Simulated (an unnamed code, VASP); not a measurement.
## HgTe in VASP and in the unnamed code

```xyz
6
Lattice="4.7258 0.0000 0.0000 -2.3629 4.0926 0.0000 0.0000 0.0000 10.4156" Properties=species:S:1:pos:R:3 pbc="T T T"
Hg    0.7530    1.3042    0.0000
Hg   -1.6099    2.7884    6.9437
Hg    3.2198    0.0000    3.4719
Te    1.1498    1.9915    5.2078
Te   -1.2131    2.1011    1.7359
Te    2.4262    0.0000    8.6797
```

Alike in both runs: functional PBE; k mesh 6 × 6 × 4; occupations gaussian, width 0.02 eV; no spin polarisation.

The unnamed code relaxed the structure, and its values are those at the end. VASP's run is a single point on that final structure, the one shown.

```csv
,VASP,unnamed code
version,VASP 6.6.1,unnamed code
potentials or method,"VASP PAW PBE potentials, release 64 (Hg, Te)","scalar-relativistic, plane waves, PAW"
plane-wave cutoff (eV),520,420
valence electrons in the cell,54,108
```

VASP gave:

* gap on the k mesh at the Fermi level (eV): 0.58
* least direct gap on the mesh (eV): 0.72
* pressure (GPa): 0.1
* rms of the force components (eV/Å): 0.012

What did the unnamed code give for the same quantities?

gap on the k mesh at the Fermi level (eV): 0.60; least direct gap on the mesh (eV): 0.74; pressure (GPa): 0.0; rms of the force components (eV/Å): 0.002.

VASP's potentials hold 54 valence electrons a cell and the unnamed code's 108, so a difference there can come from the potentials and not from the codes.

Spin-orbit coupling is off throughout.

Run times:

|  | VASP | unnamed code |
| --- | --- | --- |
| wall time | not given | 54 s |
| run on | 1 core | 1 thread |
| processor | AMD EPYC 7R13 (Zen 3) | Intel Xeon 6975P-C (Granite Rapids) |
| launch command | `mpirun -np 1 vasp_std > vasp.out` | `dft run input.yaml --threads 1 --pin off --max-ram 2560MiB --backend cpu --events-out ev --progress --plain --runs-dir out` |

Each time is that of a single run on a shared host, so it is rough. The unnamed code's time covers its whole relaxation, of 5 steps. The unnamed code was a development build.
